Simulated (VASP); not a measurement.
# Co (Fd-3m) in VASP: a series of runs

Co is run at these levels: BLYP; tasks: single point.

Everything below comes from runs of VASP 6.6.1. Logs are shortened: lines on timing, memory, paths and dates and some standing lists are left out, and cuts for length are marked.

### 1 The cell of the first run

It takes space group Fd-3m (No. 227, cubic). The conventional cell has a = 4.935 Å, b = 4.935 Å, c = 4.935 Å, α = 90.00°, β = 90.00°, γ = 90.00°. Within 2.8 Å of Co (site symmetry -43m) lie 4 Co at 2.14 Å.

### 2 Single point, BLYP (volume scaled by 0.96)

Contents of INCAR:

```
SYSTEM = Co
PREC = Accurate
ENCUT = 520
EDIFF = 1E-6
ISMEAR = -1
SIGMA = 0.1
LREAL = .FALSE.
LASPH = .TRUE.
NELM = 100
ALGO = Normal
ISIF = 2
LWAVE = .FALSE.
LCHARG = .FALSE.
GGA = B5
ALDAX = 1.0
AGGAX = 1.0
AGGAC = 1.0
ALDAC = 0.0
NBANDS = 16
```

Contents of KPOINTS:

```
regular mesh
0
G
  12 12 12
  0 0 0
```

Contents of POSCAR:

```
Co
1.0
    0.0000000000      2.4676389721      2.4676389721
    2.4676389721      0.0000000000      2.4676389721
    2.4676389721      2.4676389721      0.0000000000
Co
2
Direct
    0.1250000000      0.1250000000      0.1250000000
    0.8750000000      0.8750000000      0.8750000000
```

Potentials or basis: VASP PAW PBE potentials, release 64 (Co).

The run is started by

```bash
$ cat potpaw_PBE.64/Co/POTCAR > POTCAR
$ mpirun -np 1 vasp_std > vasp.out
```

OUTCAR:

```text
SYSTEM = Co
   PREC = Accurate
   ENCUT = 520
   EDIFF = 1E-6
   ISMEAR = -1
   LREAL = .FALSE.
   LASPH = .TRUE.
   NELM = 100
   ISIF = 2
   GGA = B5

 ion  position               nearest neighbor table
   1  0.125  0.125  0.125-   2 2.14   2 2.14   2 2.14   2 2.14
   2  0.875  0.875  0.875-   1 2.14   1 2.14   1 2.14   1 2.14

  LATTYP: Found a face centered cubic cell.
 ALAT       =     4.9352779442

  Lattice vectors:

 A1 = (   0.0000000000,   2.4676389721,   2.4676389721)
 A2 = (   2.4676389721,   0.0000000000,   2.4676389721)
 A3 = (   2.4676389721,   2.4676389721,   0.0000000000)

Analysis of symmetry for initial positions (statically):
=====================================================================
 Subroutine PRICEL returns:
 Original cell was already a primitive cell.

 Routine SETGRP: Setting up the symmetry group for a
 face centered cubic supercell.

 Subroutine GETGRP returns: Found 48 space group operations
 (whereof 12 operations were pure point group operations)
 out of a pool of 48 trial point group operations.

The static configuration has the point symmetry D_3d.
 The point group associated with its full space group is O_h .

Analysis of symmetry for dynamics (positions and initial velocities):
=====================================================================
 Subroutine PRICEL returns:
 Original cell was already a primitive cell.

 Routine SETGRP: Setting up the symmetry group for a
 face centered cubic supercell.

 Subroutine GETGRP returns: Found 48 space group operations
 (whereof 12 operations were pure point group operations)
 out of a pool of 48 trial point group operations.

The dynamic configuration has the point symmetry D_3d.
 The point group associated with its full space group is O_h .

 Subroutine INISYM returns: Found 48 space group operations
 (whereof 12 operations are pure point group operations),
 and found     1 'primitive' translations

----------------------------------------------------------------------------------------

                                     Primitive cell

  volume of cell :      30.0521

  direct lattice vectors                    reciprocal lattice vectors
     0.000000000  2.467638972  2.467638972    -0.202622833  0.202622833  0.202622833
     2.467638972  0.000000000  2.467638972     0.202622833 -0.202622833  0.202622833
     2.467638972  2.467638972  0.000000000     0.202622833  0.202622833 -0.202622833

  length of vectors
     3.489768501  3.489768501  3.489768501     0.350953042  0.350953042  0.350953042

  position of ions in fractional coordinates (direct lattice)
     0.125000000  0.125000000  0.125000000
     0.875000000  0.875000000  0.875000000

  ion indices of the primitive-cell ions
   primitive index   ion index
                 1           1
                 2           2

----------------------------------------------------------------------------------------

 KPOINTS: regular mesh

Automatic generation of k-mesh.
 Grid dimensions read from file:
 generate k-points for:   12   12   12

 Generating k-lattice:

  Cartesian coordinates                     Fractional coordinates (reciprocal lattice)
    -0.016885236  0.016885236  0.016885236     0.083333333  0.000000000  0.000000000
     0.016885236 -0.016885236  0.016885236     0.000000000  0.083333333  0.000000000
     0.016885236  0.016885236 -0.016885236     0.000000000  0.000000000  0.083333333

  Length of vectors
     0.029246087  0.029246087  0.029246087

  Shift w.r.t. Gamma in fractional coordinates (k-lattice)
     0.000000000  0.000000000  0.000000000

 Subroutine IBZKPT returns following result:
 ===========================================

 Found     72 irreducible k-points:

 Following reciprocal coordinates:
            Coordinates               Weight
  0.000000  0.000000  0.000000      1.000000
  0.083333  0.000000  0.000000      8.000000
  0.166667  0.000000  0.000000      8.000000
  0.250000  0.000000  0.000000      8.000000
  0.333333  0.000000  0.000000      8.000000
  0.416667  0.000000  0.000000      8.000000
[... 16 lines left out ...]
  0.500000  0.166667  0.000000     24.000000
 -0.416667  0.166667  0.000000     24.000000
 [... further k-points ...]
   k-points           NKPTS =     72   k-points in BZ     NKDIM =     72   number of bands    NBANDS=     16
   number of dos      NEDOS =    301   number of ions     NIONS =      2
   total plane-waves  NPLWV =  21952
   dimension x,y,z NGX =    28 NGY =   28 NGZ =   28
   dimension x,y,z NGXF=    56 NGYF=   56 NGZF=   56
   ions per type =               2
   NGX,Y,Z   is equivalent  to a cutoff of  13.34, 13.34, 13.34 a.u.
   NGXF,Y,Z  is equivalent  to a cutoff of  26.68, 26.68, 26.68 a.u.
 SYSTEM =  Co
   PREC   = accura    normal or accurate (medium, high low for compatibility)
   ISTART =      0    job   : 0-new  1-cont  2-samecut
   ICHARG =      2    charge: 1-file 2-atom 10-const
   ISPIN  =      1    spin polarized calculation?
   LNONCOLLINEAR =      F non collinear calculations
   LSORBIT =      F    spin-orbit coupling
   LASPH  =      T    aspherical Exc in radial PAW
   ENCUT  =  520.0 eV  38.22 Ry    6.18 a.u.   6.49  6.49  6.49*2*pi/ulx,y,z
   NELM   =    100;   NELMIN=  2; NELMDL= -5     # of ELM steps
   EDIFF  = 0.1E-05   stopping-criterion for ELM
   LREAL  =      F    real-space projection
   EDIFFG = 0.1E-04   stopping-criterion for IOM
   NSW    =      0    number of steps for IOM
   IBRION =     -1    ionic relax: 0-MD 1-quasi-New 2-CG
   NFREE  =      0    steps in history (QN), initial steepest desc. (CG)
   ISIF   =      2    stress and relaxation
   ISYM   =      2    0-nonsym 1-usesym 2-fastsym
   POTIM  = 0.5000    time-step for ionic-motion
   TEBEG  =    0.0;   TEEND  =   0.0 temperature during run
   PSTRESS=    0.0 pullay stress
   NELECT =      18.0000    total number of electrons
   NUPDOWN=      -1.0000    fix difference up-down
   EMIN   =  10.00;   EMAX   =-10.00  energy-range for DOS
   EFERMI =   0.00;   METHOD = LEGACY
   ISMEAR =    -1;   SIGMA  =   0.10  broadening in eV -4-tet -1-fermi 0-gaus
   EFERMI_NEDOS =   21; number of points for ismear=-14 and -15
   IALGO  =     38    algorithm
   IMIX   =      4    mixing-type and parameters
     AMIX     =   0.40;   BMIX     =  1.00
     AMIX_MAG =   1.60;   BMIX_MAG =  1.00
[... 32 lines left out ...]
 Fermi energy:         6.6800120827

 k-point     1 :       0.0000    0.0000    0.0000
  band No.  band energies     occupation
      1      -0.0238      2.00000
      2       3.6924      2.00000
      3       3.6924      2.00000
      4       3.8712      2.00000
      5       3.8712      2.00000
      6       3.8712      2.00000
[... 8 lines left out ...]
     15      20.2230      0.00000
     16      20.2230      0.00000

 k-point     2 :       0.0833    0.0000    0.0000
  band No.  band energies     occupation
      1       0.1120      2.00000
      2       3.6157      2.00000
      3       3.6157      2.00000
      4       3.8778      2.00000
      5       3.9796      2.00000
      6       3.9796      2.00000
[... 8 lines left out ...]
     15      21.1961      0.00000
     16      21.2543      0.00000

 k-point     3 :       0.1667    0.0000    0.0000
  band No.  band energies     occupation
      1       0.5105      2.00000
      2       3.5406      2.00000
      3       3.5406      2.00000
      4       3.9039      2.00000
      5       4.1272      2.00000
      6       4.1272      2.00000
[... 8 lines left out ...]
     15      20.8471      0.00000
     16      22.1720      0.00000

 k-point     4 :       0.2500    0.0000    0.0000
  band No.  band energies     occupation
      1       1.1391      2.00000
      2       3.5271      2.00000
      3       3.5271      2.00000
      4       3.9597      2.00000
      5       4.1983      2.00000
      6       4.1983      2.00000
[... 8 lines left out ...]
     15      20.3628      0.00000
     16      21.7075      0.00000

 k-point     5 :       0.3333    0.0000    0.0000
  band No.  band energies     occupation
      1       1.9206      2.00000
      2       3.5808      2.00000
      3       3.5808      2.00000
      4       4.0173      2.00000
      5       4.1515      2.00000
      6       4.1515      2.00000
[... 8 lines left out ...]
     15      19.9684      0.00000
     16      21.0524      0.00000

 k-point     6 :       0.4167    0.0000    0.0000
  band No.  band energies     occupation
      1       2.6847      2.00000
      2       3.6939      2.00000
      3       3.6939      2.00000
      4       3.9370      2.00000
      5       4.0168      2.00000
      6       4.0168      2.00000
[... 8 lines left out ...]
     15      19.7210      0.00000
     16      20.6315      0.00000

 k-point     7 :       0.5000    0.0000    0.0000
  band No.  band energies     occupation
      1       3.0830      2.00000
      2       3.7817      2.00000
      3       3.8383      2.00000
      4       3.8383      2.00000
      5       3.8601      2.00000
      6       3.8601      2.00000
[... 8 lines left out ...]
     15      19.6375      0.00000
     16      20.4890      0.00000

 k-point     8 :       0.0833    0.0833    0.0000
  band No.  band energies     occupation
      1       0.1575      2.00000
      2       3.5014      2.00000
      3       3.7501      2.00000
      4       3.8834      2.00000
      5       3.8834      2.00000
      6       4.0758      2.00000
[... 8 lines left out ...]
     15      19.6555      0.00000
     16      21.8918      0.00000

 k-point     9 :       0.1667    0.0833    0.0000
  band No.  band energies     occupation
      1       0.4692      2.00000
      2       3.3993      2.00000
      3       3.7220      2.00000
      4       3.8995      2.00000
      5       3.9957      2.00000
      6       4.2223      2.00000
[... 8 lines left out ...]
     15      20.1098      0.00000
     16      20.7900      0.00000
[... 172 lines left out ...]
 k-point    19 :       0.1667    0.1667    0.0000
  band No.  band energies     occupation
      1       0.6924      2.00000
      2       3.2710      2.00000
      3       3.9098      2.00000
      4       3.9098      2.00000
      5       3.9188      2.00000
      6       4.3501      2.00000
[... 8 lines left out ...]
     15      18.8139      0.00000
     16      19.4777      0.00000

 k-point    20 :       0.2500    0.1667    0.0000
  band No.  band energies     occupation
      1       1.1624      2.00000
      2       3.1954      2.00000
      3       3.8818      2.00000
      4       3.9238      2.00000
      5       4.0615      2.00000
      6       4.4801      2.00000
[... 8 lines left out ...]
     15      18.6188      0.00000
     16      19.4213      0.00000

 k-point    21 :       0.3333    0.1667    0.0000
  band No.  band energies     occupation
      1       1.8272      2.00000
      2       3.1839      2.00000
      3       3.8949      2.00000
      4       3.9336      2.00000
      5       4.1124      2.00000
      6       4.5110      2.00000
[... 8 lines left out ...]
     15      18.2969      0.00000
     16      20.7847      0.00000

 k-point    22 :       0.4167    0.1667    0.0000
  band No.  band energies     occupation
      1       2.5630      2.00000
      2       3.2223      2.00000
      3       3.8939      2.00000
      4       3.9111      2.00000
      5       4.1195      2.00000
      6       4.4486      2.00000
[... 8 lines left out ...]
     15      18.1702      0.00000
     16      22.3976      0.00000

 k-point    23 :       0.5000    0.1667    0.0000
  band No.  band energies     occupation
      1       3.1579      2.00000
      2       3.2579      2.00000
      3       3.7857      2.00000
      4       3.8354      2.00000
      5       4.2080      2.00000
      6       4.3719      2.00000
[... 8 lines left out ...]
     15      18.2179      0.00000
     16      22.7730      0.00000

 k-point    24 :      -0.4167    0.1667    0.0000
  band No.  band energies     occupation
      1       3.1478      2.00000
      2       3.5019      2.00000
      3       3.6270      2.00000
      4       3.7869      2.00000
      5       4.2554      2.00000
      6       4.3518      2.00000
[... 8 lines left out ...]
     15      18.4365      0.00000
     16      22.2861      0.00000

 [... further k-points ...]
[... 5 lines left out ...]
  --------------------------------------------------------------------------------------
  -------------------------------------------------------------------------------------
  Total        0.8406366      0.8406366      0.8406366      0.0000000      0.0000000      0.0000000
  in kB       44.8171294     44.8171294     44.8171294      0.0000000      0.0000000      0.0000000
  external PRESSURE =      44.8171294 kB  Pullay stress =       0.0000000 kB

 VOLUME and BASIS-vectors are now :
 -----------------------------------------------------------------------------
  energy-cutoff  :      520.00
  volume of cell :       30.05
      direct lattice vectors                 reciprocal lattice vectors
     0.000000000  2.467638972  2.467638972    -0.202622833  0.202622833  0.202622833
     2.467638972  0.000000000  2.467638972     0.202622833 -0.202622833  0.202622833
     2.467638972  2.467638972  0.000000000     0.202622833  0.202622833 -0.202622833

 POSITION                                       TOTAL-FORCE (eV/Angst)
 -----------------------------------------------------------------------------------
      0.61691      0.61691      0.61691         0.000000      0.000000      0.000000
      4.31837      4.31837      4.31837        -0.000000     -0.000000     -0.000000
 -----------------------------------------------------------------------------------
    total drift:                                0.000000      0.000000     -0.000000

  FREE ENERGIE OF THE ION-ELECTRON SYSTEM (eV)
  ---------------------------------------------------
  free  energy   TOTEN  =       -10.1681211958 eV

  energy  without entropy=      -10.0213751074  energy(sigma->0) =      -10.09474815
```

It took 38 s on 1 thread of Intel Xeon 6975P-C, shared host; peak memory 0.17 GiB.

Results:

```
Free energy            : -10.1681 eV
Pressure               : 4.5 GPa
Band gap on the k mesh : zero (band 9 reaches 7.14 eV, above the bottom of band 10 at 6.41 eV)
```

Caveat: the cell differs from its parent crystal (volume scaled by 0.96); the PAW data sets were made with another functional, which shifts forces and pressure a little; the run has no spin polarisation. Spin polarisation is off, so any magnetic state and its effect on volume and gap are missing.

### 3 Single point, BLYP

This run uses another cell than the first one, of 15.65 Å³/atom, 1.042 times its volume.

Contents of INCAR:

```
AGGAC = 1.0
AGGAX = 1.0
ALDAC = 0.0
ALDAX = 1.0
ALGO = Normal
EDIFF = 1E-6
ENCUT = 520
GGA = B5
ISIF = 2
ISMEAR = -1
LASPH = True
LCHARG = False
LREAL = False
LWAVE = False
NBANDS = 16
NELM = 100
PREC = Accurate
SIGMA = 0.1
```

Contents of KPOINTS:

```
k-points
0
Gamma
  12 12 12
```

Contents of POSCAR:

```
Co
1.0
    0.0000000000      2.5014464468      2.5014464468
    2.5014464468      0.0000000000      2.5014464468
    2.5014464468      2.5014464468      0.0000000000
Co
2
Direct
    0.1250000000      0.1250000000      0.1250000000
    0.8750000000      0.8750000000      0.8750000000
```

Potentials or basis: VASP PAW PBE potentials, release 64 (Co).

The run is started by

```bash
$ cat potpaw_PBE.64/Co/POTCAR > POTCAR
$ mpirun -np 1 vasp_std > vasp.out
```

It took 30 s on 1 thread of Intel Xeon 6975P-C, shared host; peak memory 0.17 GiB.

The run converged. Its results:

```yaml
Free_energy: -10.1833 eV
Pressure: -0.4 GPa
Band_gap_on_the_k_mesh: zero (band 9 reaches 6.66 eV, above the bottom of band 10 at 5.97 eV)
```

Levels at points of the mesh, in eV from the Fermi level:
```
           k point  band 7  band 8  band 9  band 10  band 11  band 12
(0.00, 0.00, 0.00)   -0.98   -0.98   -0.98     0.26     0.26    12.88
(0.50, 0.00, 0.00)   -1.21   -0.55   -0.55     0.07     0.07     1.38
(0.50, 0.50, 0.00)   -1.24   -1.24    0.24     0.24     1.83     1.83
```

Caveat: the PAW data sets were made with another functional, which shifts forces and pressure a little; the run has no spin polarisation. Spin polarisation is off, so any magnetic state and its effect on volume and gap are missing.

### 4 Single point, BLYP (volume scaled by 1.04)

Contents of INCAR:

```
PREC = Accurate
ENCUT = 520
EDIFF = 1E-6
ISMEAR = -1
SIGMA = 0.1
LREAL = F
LASPH = T
NELM = 80
ALGO = Normal
ISIF = 2
LWAVE = F
LCHARG = T
GGA = B5
ALDAX = 1.0
AGGAX = 1.0
AGGAC = 1.0
ALDAC = 0.0
LELF = T
LVHAR = T
NBANDS = 16
```

Contents of KPOINTS:

```
regular mesh
0
Gamma
  12 12 12
```

Contents of POSCAR:

```
Co
1.0
    0.0000000000      2.5343639907      2.5343639907
    2.5343639907      0.0000000000      2.5343639907
    2.5343639907      2.5343639907      0.0000000000
Co
2
Direct
    0.1250000000      0.1250000000      0.1250000000
    0.8750000000      0.8750000000      0.8750000000
```

The run is started by

```bash
$ cat potpaw_PBE.64/Co/POTCAR > POTCAR
$ mpirun -np 1 vasp_std > vasp.out
```

It took 25 s on 1 thread of Intel Xeon 6975P-C, shared host; peak memory 0.17 GiB.

Results (log left out):

```
Free energy            : -10.1643 eV
Pressure               : -4.3 GPa
Band gap on the k mesh : zero (band 9 reaches 6.21 eV, above the bottom of band 10 at 5.56 eV)
```

Levels at points of the mesh, in eV from the Fermi level:
```csv
k point,band 6,band 7,band 8,band 9,band 10,band 11,band 12,band 13
"(0.00, 0.00, 0.00)",-2.54,-0.92,-0.92,-0.92,0.24,0.24,12.49,12.49
"(0.50, 0.00, 0.00)",-2.53,-1.12,-0.53,-0.53,0.07,0.07,1.31,9.10
"(0.50, 0.50, 0.00)",-1.85,-1.17,-1.17,0.22,0.22,1.76,1.76,4.78
```

Caveat: the cell differs from its parent crystal (volume scaled by 1.04); the PAW data sets were made with another functional, which shifts forces and pressure a little; the run has no spin polarisation. Spin polarisation is off, so any magnetic state and its effect on volume and gap are missing.

### 5 Single point, BLYP (volume scaled by 1.08)

Contents of INCAR:

```
SYSTEM = Co
AGGAC = 1.0 ; AGGAX = 1.0
ALDAC = 0.0 ; ALDAX = 1.0
ALGO = Normal ; EDIFF = 1E-6
ENCUT = 520 ; GGA = B5
ISIF = 2 ; ISMEAR = -1
LASPH = .TRUE. ; LCHARG = .FALSE.
LREAL = .FALSE. ; LWAVE = .FALSE.
NBANDS = 16 ; NELM = 100
PREC = Accurate ; SIGMA = 0.1
```

Contents of KPOINTS:

```
k-points
0
G
  12 12 12
  0 0 0
```

Contents of POSCAR:

```
Co
1.0
    0.0000000000      2.5664479535      2.5664479535
    2.5664479535      0.0000000000      2.5664479535
    2.5664479535      2.5664479535      0.0000000000
Co
2
Direct
    0.1250000000      0.1250000000      0.1250000000
    0.8750000000      0.8750000000      0.8750000000
```

The run is started by

```bash
$ cat potpaw_PBE.64/Co/POTCAR > POTCAR
$ mpirun -np 1 vasp_std > vasp.out
```

Run time: 25 s. Hardware: 1 thread of Intel Xeon 6975P-C, shared host; peak memory 0.17 GiB.

It converged, with:

```
Free energy            : -10.1182 eV
Pressure               : -7.4 GPa
Band gap on the k mesh : zero (band 9 reaches 5.79 eV, above the bottom of band 10 at 5.18 eV)
```

Levels at points of the mesh, in eV from the Fermi level:
```csv
k point,band 6,band 7,band 8,band 9,band 10,band 11,band 12,band 13
"(0.00, 0.00, 0.00)",-2.42,-0.87,-0.87,-0.87,0.22,0.22,12.13,12.13
"(0.50, 0.00, 0.00)",-2.40,-1.04,-0.50,-0.50,0.06,0.06,1.24,8.84
"(0.50, 0.50, 0.00)",-1.80,-1.11,-1.11,0.21,0.21,1.70,1.70,4.70
```

Caveat: the cell differs from its parent crystal (volume scaled by 1.08); the PAW data sets were made with another functional, which shifts forces and pressure a little; the run has no spin polarisation.

### 6 Overview

```tsv
cell	gap on the mesh (eV)	pressure (GPa)
a = 3.490 Å, angles 60.0°, 2 atoms	none	4.5
a = 3.538 Å, angles 60.0°, 2 atoms	none	-0.4
a = 3.584 Å, angles 60.0°, 2 atoms	none	-4.3
a = 3.630 Å, angles 60.0°, 2 atoms	none	-7.4
```

Alike in all rows: task single point; level BLYP; potentials or basis VASP PAW PBE potentials, release 64 (Co); no spin polarisation; k mesh 12 × 12 × 12; cutoff (eV) 520; smearing fermi-dirac 0.1 eV.

Caveats: the PAW data sets were made with another functional, which shifts forces and pressure a little; the run has no spin polarisation.

Absolute energies hang on the potentials; compare differences alone.
